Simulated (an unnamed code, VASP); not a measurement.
GaAs: VASP beside the unnamed code

```xyz
2
Lattice="0.0141 2.8361 2.8361 2.8361 0.0141 2.8361 2.8361 2.8361 0.0141" Properties=species:S:1:pos:R:3 pbc="T T T"
Ga   -0.0019   -0.0019   -0.0019
As    4.2667    4.2667    4.2667
```

Change from the starting cell: equal xy, yz and zx engineering shears of +0.5 %.

Alike in both runs: functional PBEsol; k mesh 8 × 8 × 8; occupations fermi-dirac, width 0.01 eV; non-collinear spin, spin-orbit coupling.

The unnamed code relaxed the structure, and its values are those at the end. VASP's run is a single point on that final structure, the one shown.

|  | VASP | unnamed code |
| --- | --- | --- |
| version | VASP 6.6.1 | unnamed code |
| potentials or method | VASP PAW PBE potentials, release 64 (Ga_d, As), cutoff 520 eV | all-electron LAPW |

VASP gave:

- pressure (GPa): 0.2

Question: Estimate the unnamed code's values.

Answer: Pressure (GPa): 0.0.

VASP's potentials were made for PBE, not for PBEsol. The unnamed code ran all-electron here, and VASP with PAW potentials.

Cost of the runs:

- unnamed code: 10 min of wall time on 1 thread of an Arm Neoverse V1, started by `dft run input.yaml --threads 1 --pin off --max-ram 3072MiB --backend cpu --events-out ev --progress --plain --runs-dir out`.

Each time is that of a single run on a shared host, so it is rough. The unnamed code's time covers its whole relaxation, of 3 steps. The unnamed code was a development build.
